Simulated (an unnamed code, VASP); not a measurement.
# Two plane-wave programs on TiCo3

```xyz
4
Lattice="3.5490 0.0000 0.0000 0.0000 3.5490 0.0000 0.0000 0.0000 3.5490" Properties=species:S:1:pos:R:3 pbc="T T T"
Ti    0.0000    0.0000    0.0000
Co    0.0000    1.7745    1.7745
Co    1.7745    0.0000    1.7745
Co    1.7745    1.7745    0.0000
```

Alike in both runs: functional PBEsol; k mesh 6 × 6 × 6; occupations gaussian, width 0.1 eV; collinear spin.

The unnamed code relaxed the structure, and its values are those at the end. VASP's run is a single point on that final structure, the one shown.

|  | VASP | unnamed code |
| --- | --- | --- |
| version | VASP 6.6.1 | unnamed code |
| potentials or method | VASP PAW PBE potentials, release 64 (Ti_sv, Co) | scalar-relativistic, plane waves, PAW |
| plane-wave cutoff (eV) | 600 | 520 |
| valence electrons in the cell | 39 | 63 |

```csv
,VASP,unnamed code,unnamed code less VASP
gap on the k mesh at the Fermi level (eV),none,none,-
pressure (GPa),-3.7,0.3,+3.98
net moment per atom (μB),0.33,0.64,+0.312
size of the moment on the site where the two differ most (μB),0.50,1.01,+0.514
```

The net moments are unlike, so the other rows may belong to different states. VASP's potentials were made for PBE, not for PBEsol. Site moments also hang on the region over which each program counts them. A gap of «none» marks a metal or a gap that the smearing closes. VASP's potentials hold 39 valence electrons a cell and the unnamed code's 63, so a difference there can come from the potentials and not from the codes.

Time and hardware:

- unnamed code: 8.6 s of wall time on 4 threads of an Arm Neoverse V2, started by `dft run input.yaml --threads 4 --pin off --max-ram 8192MiB --backend cpu --events-out ev --progress --plain --runs-dir out`.

Each time is that of a single run on a host shared with other jobs, which can slow it. The unnamed code's time covers its whole relaxation, of 4 steps. The unnamed code was a development build.
